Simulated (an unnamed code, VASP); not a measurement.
# Sn: VASP beside the unnamed code

```
CELL_PARAMETERS angstrom
3.40987 0.00000 0.00000
-1.70493 2.95303 0.00000
0.00000 0.00000 11.13662
ATOMIC_POSITIONS crystal
Sn 0.00000 0.00000 0.00000
Sn 0.00000 0.00000 0.50000
Sn 0.33333 0.66667 0.25000
Sn 0.66667 0.33333 0.75000
```

Alike in both runs: task relaxation of cell and atoms; functional revPBE; k mesh 11 × 11 × 3; occupations fermi-dirac, width 0.1 eV; no spin polarisation.

```csv
,VASP,unnamed code
version,VASP 6.6.1,unnamed code
potentials or method,"VASP PAW PBE potentials, release 64 (Sn_d)","plane waves (420 eV) with PAW, scalar-relativistic"
plane-wave cutoff (eV),600,420
valence electrons in the cell,56,56
```

```csv
,VASP,unnamed code,unnamed code less VASP
relaxed volume (Å³/atom),28.45,28.45,0.000
relaxed length of the cell vector where the two differ most in proportion (Å),11.263,11.272,+0.0092
```

VASP's potentials were made for PBE, not for revPBE.
